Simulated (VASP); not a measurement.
# Zr7B: single point with PBE

Crystal: Zr7B.

```
Zr B
1.0
     4.20464    2.42755    3.00431
    -4.20464    2.42755    3.00431
     0.00000   -4.85510    3.00431
Zr B
7 1
Direct
  0.81906 0.18094 0.50000
  0.50000 0.81906 0.18094
  0.18094 0.50000 0.81906
  0.18094 0.81906 0.50000
  0.50000 0.18094 0.81906
  0.81906 0.50000 0.18094
  0.00000 0.00000 0.00000
  0.50000 0.50000 0.50000
```

The cell was generated, and may not be a known phase.

```yaml
Program: VASP 6.6.1
Task: single point
Functional: PBE
Potentials_or_basis: VASP PAW PBE potentials, release 64 (Zr_sv, B)
Cutoff: 500 eV
k_mesh: 3 × 3 × 3
Occupations: gaussian, width 0.2 eV
Spin: no spin polarisation
Dipole_correction: no
Further_INCAR_settings: ALGO = Normal; EDIFF = 1e-06; NBANDS = 54
```

| Item | Value |
| --- | --- |
| Pressure | 0.3 GPa |
| Largest force | 0.031 eV/Å |
| Band gap on the k mesh | zero (an odd number of electrons rules out a gap without spin polarisation) |

Forces in eV/Å, atoms in the order of the input:
```
Zr   0.031  0.000  0.000
Zr  -0.015  0.027  0.000
Zr  -0.015 -0.027  0.000
Zr  -0.031  0.000  0.000
Zr   0.015 -0.027  0.000
Zr   0.015  0.027  0.000
Zr   0.000  0.000  0.000
B    0.000  0.000  0.000
```

Stress tensor (GPa, compression positive):
```
 0.43  0.00  0.00
 0.00  0.43  0.00
 0.00  0.00 -0.03
```

Levels at points of the mesh, in eV from the Fermi level:
| k point | band 40 | band 41 | band 42 | band 43 | band 44 | band 45 | band 46 | band 47 |
| --- | --- | --- | --- | --- | --- | --- | --- | --- |
| (0.00, 0.00, 0.00) | -0.78 | -0.09 | -0.09 | 0.16 | 0.35 | 0.35 | 0.49 | 0.49 |

It took 78 s on 1 thread of Intel(R) Xeon(R) Processor (Emerald Rapids) (shared host), peak memory 0.26 GiB.

Caveat: the k points lie up to 0.37 Å⁻¹ apart, too coarse for converged energies and pressures of a metal.
